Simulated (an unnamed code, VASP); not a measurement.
## Two plane-wave programs on Fe2CO3

```
CELL_PARAMETERS angstrom
4.23446 2.52352 0.00000
4.23446 -2.52352 0.00000
2.59948 0.00000 -5.70402
ATOMIC_POSITIONS crystal
Fe 0.65300 0.75300 0.16000
Fe 0.24700 0.34700 0.34000
Fe 0.34700 0.24700 0.84000
Fe 0.75300 0.65300 0.66000
O 0.07800 0.21200 0.68000
O 0.78800 0.92200 0.82000
O 0.92200 0.78800 0.32000
O 0.21200 0.07800 0.18000
O 0.31300 0.68700 0.75000
O 0.68700 0.31300 0.25000
C 0.05700 0.94300 0.75000
C 0.94300 0.05700 0.25000
```

Alike in both runs: task single point; functional PBE; k mesh 4 × 4 × 3; collinear spin; Hubbard terms Fe d U = 4.92 eV.

|  | VASP | unnamed code |
| --- | --- | --- |
| version | VASP 6.6.1 | unnamed code |
| potentials or method | VASP PAW PBE potentials, release 64 (Fe, O, C) | PAW plane waves |
| plane-wave cutoff (eV) | 520 | 420 |
| occupations | methfessel-paxton of order 1, width 0.0335 eV | cold, width 0.193 eV |
| valence electrons in the cell | 76 | 108 |

VASP gave:

```
gap on the k mesh at the Fermi level (eV)                     : 0.05
pressure (GPa)                                                : 25.5
rms of the force components (eV/Å)                            : 0.584
net moment per atom (μB)                                      : 0.00
size of the moment on the site where the two differ most (μB) : 2.87
```

**Question.** Which values does the unnamed code return?

**Answer.** gap on the k mesh at the Fermi level (eV): 0.24; pressure (GPa): 27.2; rms of the force components (eV/Å): 0.750; net moment per atom (μB): 0.00; size of the moment on the site where the two differ most (μB): 2.43.

Site moments also hang on the region over which each program counts them. The programs project onto different local orbitals, so the same U acts differently, and such runs can settle in different states. VASP's potentials hold 76 valence electrons a cell and the unnamed code's 108, so a difference there can come from the potentials and not from the codes. The unnamed code's warnings: stability check not made.
